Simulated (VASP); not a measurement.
# InSb (l) (Imm2) in VASP: further runs

InSb (l) is run at these levels: LDA; tasks: single point.

All numbers are computed with VASP 6.6.1; they aren't measurements. Logs are shortened: lines on timing, memory, paths and dates and some standing lists are left out, and cuts for length are marked.

## 1. The cell of the first run

Symmetry: Imm2, No. 44, orthorhombic system. The conventional cell has a = 4.547 Å, b = 4.579 Å, c = 6.430 Å, α = 90.00°, β = 90.00°, γ = 90.00°. In (site symmetry mm2) has 4 Sb at 2.78 to 2.80 Å within 3.7 Å. Within 3.7 Å of Sb (site symmetry mm2) lie 4 In at 2.78 to 2.80 Å.

## 2. Single point, LDA

INCAR reads:

```
  ALGO = Normal
  EDIFF = 1E-6
  ENCUT = 500
  GGA_COMPAT = F
  ISIF = 2
  ISMEAR = 0
  LASPH = T
  LCHARG = F
  LREAL = F
  LWAVE = F
  NBANDS = 26
  NELM = 120
  PREC = Accurate
  SIGMA = 0.1
```

KPOINTS reads:

```
k-points
0
Gamma
  4 4 4
```

POSCAR reads:

```
InSb
1.0
    4.5465033448      0.0000000000      0.0000000000
    0.0000000000      6.4297266917      0.0000000000
    0.0000000000      0.0000000000      4.5785151486
In Sb
2 2
Direct
    0.0000000000      0.0000000000      0.0000000000
    0.5000000000      0.5000000000      0.5000000000
    0.0000000000      0.2500000000      0.5000000000
    0.5000000000      0.7500000000      0.0000000000
```

Potentials or basis: VASP PAW LDA potentials, release 64 (In_d, Sb).

Launch:

```bash
> cat potpaw_LDA.64/In_d/POTCAR potpaw_LDA.64/Sb/POTCAR > POTCAR
> mpirun -np 1 vasp_std > vasp.out
```

OUTCAR:

```text
EDIFF = 1E-6
   ENCUT = 500
   ISIF = 2
   ISMEAR = 0
   LASPH = T
   LREAL = F
   NELM = 120
   PREC = Accurate

 ion  position               nearest neighbor table
   1  0.000  0.000  0.000-   4 2.78   4 2.78   3 2.80   3 2.80
   2  0.500  0.500  0.500-   3 2.78   3 2.78   4 2.80   4 2.80
   3  0.000  0.250  0.500-   2 2.78   2 2.78   1 2.80   1 2.80
   4  0.500  0.750  0.000-   1 2.78   1 2.78   2 2.80   2 2.80

  LATTYP: Found a simple orthorhombic cell.
 ALAT       =     4.5465033448
 B/A-ratio  =     1.0070409722
 C/A-ratio  =     1.4142135624

  Lattice vectors:

 A1 = (  -4.5465033448,   0.0000000000,   0.0000000000)
 A2 = (   0.0000000000,   0.0000000000,   4.5785151486)
 A3 = (   0.0000000000,   6.4297266917,   0.0000000000)

Analysis of symmetry for initial positions (statically):
=====================================================================
 Subroutine PRICEL returns following result:

  LATTYP: Found a body centered orthorhombic cell.
 ALAT       =     4.5465033448
 B/A-ratio  =     1.0070409722
 C/A-ratio  =     1.4142135624

  Lattice vectors:

 A1 = (   2.2732516724,   3.2148633458,   2.2892575743)
 A2 = (  -2.2732516724,   3.2148633458,  -2.2892575743)
 A3 = (  -2.2732516724,  -3.2148633458,   2.2892575743)

   2 primitive cells build up your supercell.

 Routine SETGRP: Setting up the symmetry group for a
 simple orthorhombic supercell.

 Subroutine GETGRP returns: Found  4 space group operations
 (whereof  4 operations were pure point group operations)
 out of a pool of  8 trial point group operations.

The static configuration has the point symmetry C_2v.

Analysis of symmetry for dynamics (positions and initial velocities):
=====================================================================
 Subroutine PRICEL returns following result:

  LATTYP: Found a body centered orthorhombic cell.
 ALAT       =     4.5465033448
 B/A-ratio  =     1.0070409722
 C/A-ratio  =     1.4142135624

  Lattice vectors:

 A1 = (   2.2732516724,   3.2148633458,   2.2892575743)
 A2 = (  -2.2732516724,   3.2148633458,  -2.2892575743)
 A3 = (  -2.2732516724,  -3.2148633458,   2.2892575743)

   2 primitive cells build up your supercell.

 Routine SETGRP: Setting up the symmetry group for a
 simple orthorhombic supercell.

 Subroutine GETGRP returns: Found  4 space group operations
 (whereof  4 operations were pure point group operations)
 out of a pool of  8 trial point group operations.

The dynamic configuration has the point symmetry C_2v.

 Subroutine INISYM returns: Found  4 space group operations
 (whereof  4 operations are pure point group operations),
 and found     2 'primitive' translations

----------------------------------------------------------------------------------------

                                     Primitive cell

  volume of cell :      66.9213

  direct lattice vectors                    reciprocal lattice vectors
     2.273251672  3.214863346  2.289257574     0.000000000  0.155527606  0.218411421
    -2.273251672  3.214863346 -2.289257574    -0.219949250  0.155527606  0.000000000
    -2.273251672 -3.214863346  2.289257574    -0.219949250  0.000000000  0.218411421

  length of vectors
     4.554527389  4.554527389  4.554527389     0.268127554  0.269381716  0.309969710

  position of ions in fractional coordinates (direct lattice)
     0.000000000  0.000000000  0.000000000
     0.750000000  0.250000000  0.500000000

  ion indices of the primitive-cell ions
   primitive index   ion index
                 1           1
                 2           3

----------------------------------------------------------------------------------------

 KPOINTS: k-points

Automatic generation of k-mesh.
 Grid dimensions read from file:
 generate k-points for:    4    4    4

 Generating k-lattice:

  Cartesian coordinates                     Fractional coordinates (reciprocal lattice)
     0.054987312  0.000000000  0.000000000     0.250000000  0.000000000  0.000000000
     0.000000000  0.038881902  0.000000000     0.000000000  0.250000000  0.000000000
     0.000000000  0.000000000  0.054602855     0.000000000  0.000000000  0.250000000

  Length of vectors
     0.054987312  0.038881902  0.054602855

  Shift w.r.t. Gamma in fractional coordinates (k-lattice)
     0.000000000  0.000000000  0.000000000

 Subroutine IBZKPT returns following result:
 ===========================================

 Found     27 irreducible k-points:

 Following reciprocal coordinates:
            Coordinates               Weight
  0.000000  0.000000  0.000000      1.000000
  0.250000  0.000000  0.000000      2.000000
  0.500000  0.000000  0.000000      1.000000
  0.000000  0.250000  0.000000      2.000000
  0.250000  0.250000  0.000000      4.000000
  0.500000  0.250000  0.000000      2.000000
[... 16 lines left out ...]
  0.250000  0.250000  0.500000      4.000000
  0.500000  0.250000  0.500000      2.000000
 [... further k-points ...]
   k-points           NKPTS =     27   k-points in BZ     NKDIM =     27   number of bands    NBANDS=     26
   number of dos      NEDOS =    301   number of ions     NIONS =      4
   total plane-waves  NPLWV =  62208
   dimension x,y,z NGX =    36 NGY =   48 NGZ =   36
   dimension x,y,z NGXF=    72 NGYF=   96 NGZF=   72
   ions per type =               2   2
   NGX,Y,Z   is equivalent  to a cutoff of  13.16, 12.41, 13.07 a.u.
   NGXF,Y,Z  is equivalent  to a cutoff of  26.33, 24.82, 26.14 a.u.
 SYSTEM =  unknown system
   PREC   = accura    normal or accurate (medium, high low for compatibility)
   ISTART =      0    job   : 0-new  1-cont  2-samecut
   ICHARG =      2    charge: 1-file 2-atom 10-const
   ISPIN  =      1    spin polarized calculation?
   LNONCOLLINEAR =      F non collinear calculations
   LSORBIT =      F    spin-orbit coupling
   LASPH  =      T    aspherical Exc in radial PAW
   ENCUT  =  500.0 eV  36.75 Ry    6.06 a.u.   8.29 11.72  8.35*2*pi/ulx,y,z
   NELM   =    120;   NELMIN=  2; NELMDL= -5     # of ELM steps
   EDIFF  = 0.1E-05   stopping-criterion for ELM
   LREAL  =      F    real-space projection
   EDIFFG = 0.1E-04   stopping-criterion for IOM
   NSW    =      0    number of steps for IOM
   IBRION =     -1    ionic relax: 0-MD 1-quasi-New 2-CG
   NFREE  =      0    steps in history (QN), initial steepest desc. (CG)
   ISIF   =      2    stress and relaxation
   ISYM   =      2    0-nonsym 1-usesym 2-fastsym
   POTIM  = 0.5000    time-step for ionic-motion
   TEBEG  =    0.0;   TEEND  =   0.0 temperature during run
   PSTRESS=    0.0 pullay stress
   NELECT =      36.0000    total number of electrons
   NUPDOWN=      -1.0000    fix difference up-down
   EMIN   =  10.00;   EMAX   =-10.00  energy-range for DOS
   EFERMI =   0.00;   METHOD = LEGACY
   ISMEAR =     0;   SIGMA  =   0.10  broadening in eV -4-tet -1-fermi 0-gaus
   EFERMI_NEDOS =   21; number of points for ismear=-14 and -15
   IALGO  =     38    algorithm
   IMIX   =      4    mixing-type and parameters
     AMIX     =   0.40;   BMIX     =  1.00
     AMIX_MAG =   1.60;   BMIX_MAG =  1.00
  volume/ion in A,a.u.               =      33.46       225.80
  Fermi-wavevector in a.u.,A,eV,Ry     =   1.056763  1.996992 15.194268  1.116747
  Thomas-Fermi vector in A             =   2.192010
   LORBIT       =      0    0 simple, 1 ext, 2 COOP (PROOUT), +10 PAW based schemes
   GGA     = CA    functional components
   LHFCALC =     F    Hartree Fock is set to
   AEXX    =    0.0000 exact exchange contribution
   IVDW    =     0    specifies the selected vdW correction
   LEPSILON=     F    determine dielectric tensor
   LRPA    =     F    only Hartree local field effects (RPA)
 non-spin polarized calculation
 Gauss-broadening in eV      SIGMA  =   0.10
  energy-cutoff  :      500.00
  volume of cell :      133.84
 maximum number of plane-waves:      3417
 NGX is ok and might be reduce to    36
   NGX = 17   NGY = 23   NGZ = 17

 number of electron      36.0000010 magnetization

 Free energy of the ion-electron system (eV)
  ---------------------------------------------------
  ext. energy  EPLUGINS =         0.00000000
  ---------------------------------------------------
  free energy    TOTEN  =       -16.31965915 eV

  energy without entropy =      -16.31726383  energy(sigma->0) =      -16.31846149

 E-fermi :   5.1053     XC(G=0):  -9.0542

 val. band max:        5.0816341125   @ k =   0.0000   0.0000   0.0000
 cond. band min:       5.4955300922   @ k =   0.5000   0.5000   0.0000
 fundamental gap:      0.4138959797
 Fermi energy:         5.1053147332

 k-point     1 :       0.0000    0.0000    0.0000
  band No.  band energies     occupation
      1      -9.6153      2.00000
      2      -9.5327      2.00000
      3      -9.5295      2.00000
      4      -9.5266      2.00000
      5      -9.4853      2.00000
      6      -9.4813      2.00000
[... 18 lines left out ...]
     25      10.6175      0.00000
     26      13.2386      0.00000

 k-point     2 :       0.2500    0.0000    0.0000
  band No.  band energies     occupation
      1      -9.6042      2.00000
      2      -9.5534      2.00000
      3      -9.5221      2.00000
      4      -9.5154      2.00000
      5      -9.4954      2.00000
      6      -9.4879      2.00000
[... 18 lines left out ...]
     25      11.2603      0.00000
     26      11.4700      0.00000

 k-point     3 :       0.5000    0.0000    0.0000
  band No.  band energies     occupation
      1      -9.5847      2.00000
      2      -9.5847      2.00000
      3      -9.5047      2.00000
      4      -9.5047      2.00000
      5      -9.5040      2.00000
      6      -9.5040      2.00000
[... 18 lines left out ...]
     25       9.7440      0.00000
     26       9.7440      0.00000

 k-point     4 :       0.0000    0.2500    0.0000
  band No.  band energies     occupation
      1      -9.6035      2.00000
      2      -9.5411      2.00000
      3      -9.5259      2.00000
      4      -9.5227      2.00000
      5      -9.4925      2.00000
      6      -9.4886      2.00000
[... 18 lines left out ...]
     25      11.4675      0.00000
     26      11.7929      0.00000
[... 496 lines left out ...]
      1      -9.5810      2.00000
      2      -9.5810      2.00000
      3      -9.5103      2.00000
      4      -9.5103      2.00000
      5      -9.5061      2.00000
      6      -9.5061      2.00000
[... 18 lines left out ...]
     25      11.2223      0.00000
     26      11.2223      0.00000

 k-point    23 :       0.2500    0.2500    0.5000
  band No.  band energies     occupation
      1      -9.5972      2.00000
      2      -9.5972      2.00000
      3      -9.4994      2.00000
      4      -9.4994      2.00000
      5      -9.4937      2.00000
      6      -9.4937      2.00000
[... 18 lines left out ...]
     25      10.6696      0.00000
     26      10.6696      0.00000

 k-point    24 :       0.5000    0.2500    0.5000
  band No.  band energies     occupation
      1      -9.6125      2.00000
      2      -9.6125      2.00000
      3      -9.4907      2.00000
      4      -9.4907      2.00000
      5      -9.4811      2.00000
      6      -9.4811      2.00000
[... 18 lines left out ...]
     25      11.6852      0.00000
     26      11.6852      0.00000

 [... further k-points ...]
[... 5 lines left out ...]
  --------------------------------------------------------------------------------------
  -------------------------------------------------------------------------------------
  Total        0.7994041      0.0116031      0.2110757      0.0000000      0.0000000      0.0000000
  in kB        9.5693466      0.1388960      2.5267030      0.0000000      0.0000000      0.0000000
  external PRESSURE =       4.0783152 kB  Pullay stress =       0.0000000 kB

 VOLUME and BASIS-vectors are now :
 -----------------------------------------------------------------------------
  energy-cutoff  :      500.00
  volume of cell :      133.84
      direct lattice vectors                 reciprocal lattice vectors
     4.546503345  0.000000000  0.000000000     0.219949250  0.000000000  0.000000000
     0.000000000  6.429726692  0.000000000     0.000000000  0.155527606  0.000000000
     0.000000000  0.000000000  4.578515149     0.000000000  0.000000000  0.218411421

 POSITION                                       TOTAL-FORCE (eV/Angst)
 -----------------------------------------------------------------------------------
      0.00000      0.00000      0.00000        -0.000000      0.058105     -0.000000
      2.27325      3.21486      2.28926         0.000000      0.058105      0.000000
      0.00000      1.60743      2.28926        -0.000000     -0.058105     -0.000000
      2.27325      4.82230      0.00000        -0.000000     -0.058105     -0.000000
 -----------------------------------------------------------------------------------
    total drift:                                0.000000     -0.000115      0.000000

  FREE ENERGIE OF THE ION-ELECTRON SYSTEM (eV)
  ---------------------------------------------------
  free  energy   TOTEN  =       -16.3196591548 eV

  energy  without entropy=      -16.3172638347  energy(sigma->0) =      -16.31846149
```

It took 55 s on 1 thread of Intel Xeon 6975P-C, shared host; peak memory 0.24 GiB.

What came out:

```yaml
Free_energy: -16.3197 eV
Pressure: 0.4 GPa
Largest_force: 0.058 eV/Å
```

Forces on the atoms (eV/Å):
```
In   0.000  0.058  0.000
In   0.000  0.058  0.000
Sb   0.000 -0.058  0.000
Sb   0.000 -0.058  0.000
```

Levels at points of the mesh, in eV from the Fermi level:
```tsv
k point	band 15	band 16	band 17	band 18	band 19	band 20	band 21	band 22
(0.00, 0.00, 0.00)	-2.35	-0.31	-0.04	-0.03	-0.02	1.14	1.21	2.83
(0.50, 0.00, 0.00)	-2.86	-2.86	-1.15	-1.15	1.89	1.89	4.35	4.35
(0.00, 0.50, 0.00)	-1.54	-1.54	-1.50	-1.50	1.42	1.42	2.41	2.41
(0.50, 0.50, 0.00)	-1.09	-1.09	-1.08	-1.08	0.39	0.39	3.69	3.69
(0.00, 0.00, 0.50)	-2.87	-2.87	-1.13	-1.13	1.95	1.95	4.37	4.37
(0.50, 0.00, 0.50)	-2.36	-2.36	-2.36	-2.36	1.19	1.19	1.21	1.21
(0.00, 0.50, 0.50)	-1.07	-1.07	-1.05	-1.05	0.43	0.43	3.72	3.72
(0.50, 0.50, 0.50)	-2.99	-2.99	-2.87	-2.87	3.48	3.48	3.89	3.89
```

Caveat: spin-orbit coupling is left out, which moves the levels of the heavy elements.

(Part 1 of 2 ends here.)
